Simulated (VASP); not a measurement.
Runs of VASP 6.6.1 on Fe. The structure is that of space group Fd-3m (No. 227), or close to it. The cells are those of the table. 

| task | potentials or basis | cell | k mesh | cutoff (eV) | second run | gap on the mesh (eV) | pressure (GPa) |
| --- | --- | --- | --- | --- | --- | --- | --- |
| single point | VASP PAW LDA potentials, release 64 (Fe) | a = 3.363 Å, angles 60.0°, 2 atoms | 11 × 11 × 11 | 520 | - | none | -2.1 |
| single point | VASP PAW LDA potentials, release 64 (Fe) | a = 3.318 Å, angles 60.0°, 2 atoms | 13 × 13 × 13 | 520 | - | none | (a) |
| relaxation of cell and atoms | VASP PAW LDA potentials, release 64 (Fe) | relaxed from a = 3.556 Å, angles 60.0°, 2 atoms | 11 × 11 × 11 | 600 | - | none | 0.0 |
| single point | VASP PAW LDA potentials, release 64 (Fe_sv) | a = 3.363 Å, angles 60.0°, 2 atoms | 13 × 13 × 13 | 600 | valence_matched | none | -2.6 |
| single point | VASP PAW LDA potentials, release 64 (Fe_sv) | a = 3.271 Å, angles 60.0°, 2 atoms | 13 × 13 × 13 | 600 | valence_matched | none | 16.2 |
| single point | VASP PAW LDA potentials, release 64 (Fe) | a = 3.493 Å, angles 60.0°, 2 atoms | 13 × 13 × 13 | 520 | - | none | -17.6 |
| single point | VASP PAW LDA potentials, release 64 (Fe) | a = 3.363 Å, angles 60.0°, 2 atoms | 13 × 13 × 13 | 520 | - | none | -2.1 |
| single point | VASP PAW LDA potentials, release 64 (Fe) | a = 3.271 Å, angles 60.0°, 2 atoms | 13 × 13 × 13 | 520 | - | none | 15.3 |
| single point | VASP PAW LDA potentials, release 64 (Fe) | a = 3.451 Å, angles 60.0°, 2 atoms | 13 × 13 × 13 | 520 | - | none | -13.5 |
| single point | VASP PAW LDA potentials, release 64 (Fe_sv) | a = 3.363 Å, angles 60.0°, 2 atoms | 11 × 11 × 11 | 600 | valence_matched | none | -2.6 |
| single point | VASP PAW LDA potentials, release 64 (Fe) | a = 3.223 Å, angles 60.0°, 2 atoms | 13 × 13 × 13 | 520 | - | none | 27.2 |
| single point | VASP PAW LDA potentials, release 64 (Fe_sv) | a = 3.451 Å, angles 60.0°, 2 atoms | 13 × 13 × 13 | 600 | valence_matched | none | (b) |

Alike in all rows: level LDA; no spin polarisation; smearing fermi-dirac 0.1 eV.

Task: Estimate the missing entries.

Result: (a) 5.7; (b) -14.7.

Caveats: the run has no spin polarisation.

A gap of «none» marks levels without a gap at the run's occupations.

The runs don't all hold the same shells in valence.

Wall time of the runs with 2 atoms in the input: LDA single point (11 runs), 7.3 to 74 s each; LDA cell relaxation, 40 s. They ran on one MPI rank of various Intel Xeon processors. Launch command: `mpirun -np 1 vasp_std > vasp.out`. Each time covers all that its run computed. The hosts were shared, so the times are rough.
